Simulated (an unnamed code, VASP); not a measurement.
# Sr: VASP beside the unnamed code

The input INCAR:

```
PREC = Accurate ; ENCUT = 520
EDIFF = 1E-6 ; ISMEAR = 0
SIGMA = 0.1 ; LREAL = False
LASPH = True ; NELM = 80
ALGO = Fast ; ISIF = 2
LWAVE = False ; LCHARG = False
GGA = PE ; NBANDS = 28
```

File KPOINTS:

```
Automatic mesh
0
Gamma
  8 8 8
```

File POSCAR:

```
Sr
1.0
   -4.1585048905      4.1585048905      3.5768060722
    4.1585048905     -4.1585048905      3.5768060722
    4.1585048905      4.1585048905     -3.5768060722
Sr
4
Direct
    0.1645495200      0.6645495200      0.8290990300
    0.8878715496      0.3878715496      0.1709009700
    0.6645495200      0.8354504800      0.5000000000
    0.3354504800      0.1645495200      0.5000000000
```

Input for the unnamed code:

```yaml
crystal:
  lattice:
    - [-4.1585048905, 4.1585048905, 3.5768060722]
    - [4.1585048905, -4.1585048905, 3.5768060722]
    - [4.1585048905, 4.1585048905, -3.5768060722]
  atoms:
    - { symbol: Sr, position: [0.16454952, 0.66454952, 0.82909903] }
    - { symbol: Sr, position: [0.8878715496, 0.3878715496, 0.17090097] }
    - { symbol: Sr, position: [0.66454952, 0.83545048, 0.5] }
    - { symbol: Sr, position: [0.33545048, 0.16454952, 0.5] }
basis:
  ecutwfc: 420
kpoints:
  mp_grid: { grid: [8, 8, 8] }
hamiltonian:
  xc: pbe
scf:
  occupations: { method: gaussian, width: 0.1 }
output:
  forces: true
  stress: true
  eigenvalues: true
```

Change from the starting cell: one atom moved.

Alike in both runs: task single point; functional PBE; k mesh 8 × 8 × 8; occupations gaussian, width 0.1 eV; no spin polarisation.

|  | VASP | unnamed code |
| --- | --- | --- |
| version | VASP 6.6.1 | unnamed code |
| potentials or method | VASP PAW PBE potentials, release 64 (Sr_sv) | scalar-relativistic, plane waves, PAW |
| plane-wave cutoff (eV) | 520 | 420 |
| valence electrons in the cell | 40 | 40 |

```csv
,VASP,unnamed code,unnamed code less VASP
gap on the k mesh at the Fermi level (eV),none,none,-
pressure (GPa),-0.1,-0.1,0.00
"traceless stress, the component that is largest in VASP (GPa)",-0.17,-0.17,0.000
rms of the force components (eV/Å),0.228,0.228,-0.0005
```

Atom by atom the forces differ by 0.000 eV/Å (rms over components). A gap of «none» marks a metal or a gap that the smearing closes.

Time and hardware:

|  | VASP | unnamed code |
| --- | --- | --- |
| wall time | not given | 36 s |
| run on | 1 core | 1 thread |
| processor | Intel Xeon 8259CL | not recorded |
| launch command | `mpirun -np 1 vasp_std > vasp.out` | `dft run input.yaml --threads 1 --pin off --max-ram 1331MiB --backend cpu --events-out ev --progress --plain --runs-dir out` |

Each run was timed once on a shared host, so it is rough. A time includes anything else that the run computed. The unnamed code was a development build.
